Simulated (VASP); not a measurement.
Input of a VASP 6.6.1 run:

File INCAR:

```
SYSTEM = Ti
PREC = Accurate ; ENCUT = 520
EDIFF = 1E-7 ; ISMEAR = -1
SIGMA = 0.1 ; LREAL = Auto
LASPH = .TRUE. ; NELM = 80
ALGO = Normal ; ISIF = 2
LWAVE = .FALSE. ; LCHARG = .FALSE.
GGA = PE ; IVDW = 12
NBANDS = 181
```

KPOINTS

```
regular mesh
0
G
  2 2 1
  0 0 0
```

Contents of POSCAR:

```
Ti
1.0
    8.8500001019      0.0000000000      0.0000000000
    4.4250000510      7.6643249117      0.0000000000
    0.0000000000      0.0000000000     17.6846000000
Ti
27
Direct
    0.0000000000      0.0000000000      0.0565463833
    0.3333333333      0.0000000000      0.0565463833
    0.6666666667      0.0000000000      0.0565463833
    0.0000000000      0.3333333333      0.0565463833
    0.3333333333      0.3333333333      0.0565463833
    0.6666666667      0.3333333333      0.0565463833
    0.0000000000      0.6666666667      0.0565463833
    0.3333333333      0.6666666667      0.0565463833
    0.6666666667      0.6666666667      0.0565463833
   -0.1111111111      0.2222222222      0.1807677024
    0.2222222222      0.2222222222      0.1807677024
    0.5555555556      0.2222222222      0.1807677024
   -0.1111111111      0.5555555556      0.1807677024
    0.2222222222      0.5555555556      0.1807677024
    0.5555555556      0.5555555556      0.1807677024
   -0.1111111111      0.8888888889      0.1807677024
    0.2222222222      0.8888888889      0.1807677024
    0.5555555556      0.8888888889      0.1807677024
    0.0000000000      0.0000000000      0.3038464970
    0.3333333333      0.0000000000      0.3038464970
    0.6666666667      0.0000000000      0.3038464970
    0.0000000000      0.3333333333      0.3038464970
    0.3333333333      0.3333333333      0.3038464970
    0.6666666667      0.3333333333      0.3038464970
    0.0000000000      0.6666666667      0.3038464970
    0.3333333333      0.6666666667      0.3038464970
    0.6666666667      0.6666666667      0.3038464970
```

Potentials or basis: VASP PAW PBE potentials, release 64 (Ti_sv).

Run with:

```bash
$ cat potpaw_PBE.64/Ti_sv/POTCAR > POTCAR
$ mpirun -np 2 vasp_std > vasp.out
```

**Question.** Estimate the dispersion energy per atom.

**Answer.** -0.408 eV.

**Question.** Predict the band gap on the k mesh.

**Answer.** Zero (bands 162 and 163 overlap by 0.06 eV).

Forces in eV/Å, atoms in the order of the input:
```
Ti   0.000  0.000  0.008
Ti   0.000  0.000  0.008
Ti   0.000  0.000  0.008
Ti   0.000  0.000  0.008
Ti   0.000  0.000  0.008
Ti   0.000  0.000  0.008
Ti   0.000  0.000  0.008
Ti   0.000  0.000  0.008
Ti   0.000  0.000  0.008
Ti   0.000  0.000 -0.050
Ti   0.000  0.000 -0.050
Ti   0.000  0.000 -0.050
Ti   0.000  0.000 -0.050
Ti   0.000  0.000 -0.050
Ti   0.000  0.000 -0.050
Ti   0.000  0.000 -0.050
Ti   0.000  0.000 -0.050
Ti   0.000  0.000 -0.050
Ti   0.000  0.000  0.042
Ti   0.000  0.000  0.042
Ti   0.000  0.000  0.042
Ti   0.000  0.000  0.042
Ti   0.000  0.000  0.042
Ti   0.000  0.000  0.042
Ti   0.000  0.000  0.042
Ti   0.000  0.000  0.042
Ti   0.000  0.000  0.042
```

Caveat: the k points lie up to 0.41 Å⁻¹ apart; there is no dipole correction, which matters where the two faces differ.

Cost: the PBE+D3(BJ) single point behind this (27 atoms in its input) took 27 min on 2 MPI ranks of Intel Xeon Platinum 8488C (Sapphire Rapids). The host was shared with other jobs, which can slow a run.
